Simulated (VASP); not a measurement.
Set up this calculation in VASP 6.6.1, as the native input.

| Item | Value |
| --- | --- |
| Task | single point |
| Functional | PBEsol |
| Potentials or basis | VASP PAW PBE potentials, release 64 (Na_pv) |
| Cutoff | 520 eV |
| k mesh | 12 × 12 × 4 |
| Occupations | gaussian, width 0.1 eV |
| Spin | no spin polarisation |
| Dipole correction | no |
| Further INCAR settings | ALGO = Fast; EDIFF = 1e-06; NBANDS = 22 |

The structure of Na lies in POSCAR:

```
Na
1.0
    3.7273081920      0.0000000000      0.0000000000
   -1.8636540960      3.2279435820      0.0000000000
    0.0000000000      0.0000000000     12.0936130486
Na
4
Direct
    0.0000000000      0.0000000000      0.0000000000
    0.0000000000      0.0000000000      0.5000000000
    0.3333333333      0.6666666667      0.2500000000
    0.6666666667      0.3333333333      0.7500000000
```

This isn't the form of Na at room conditions, which is bcc.

These files were run (other wordings do the same):

INCAR

```
SYSTEM = Na
PREC = Accurate
ENCUT = 520
EDIFF = 1E-6
ISMEAR = 0
SIGMA = 0.1
LREAL = .FALSE.
LASPH = .TRUE.
NELM = 80
ALGO = Fast
ISIF = 2
LWAVE = .FALSE.
LCHARG = .FALSE.
GGA = PS
NBANDS = 22
```

KPOINTS

```
Automatic mesh
0
G
  12 12 4
  0 0 0
```

Potentials or basis: VASP PAW PBE potentials, release 64 (Na_pv).

The run is started by

```sh
$ cat potpaw_PBE.64/Na_pv/POTCAR > POTCAR
$ mpirun -np 1 vasp_std > vasp.out
```

It gave:

| Item | Value |
| --- | --- |
| Pressure | 0.0 GPa |
| Band gap on the k mesh | zero (bands 14 and 15 overlap by 3.75 eV) |

Caveat: the PAW data sets were made with another functional, which shifts forces and pressure a little.

Run time: 110 s on 1 thread of Intel(R) Xeon(R) 6975P-C (Granite Rapids), on a shared host, peak memory 0.31 GiB.
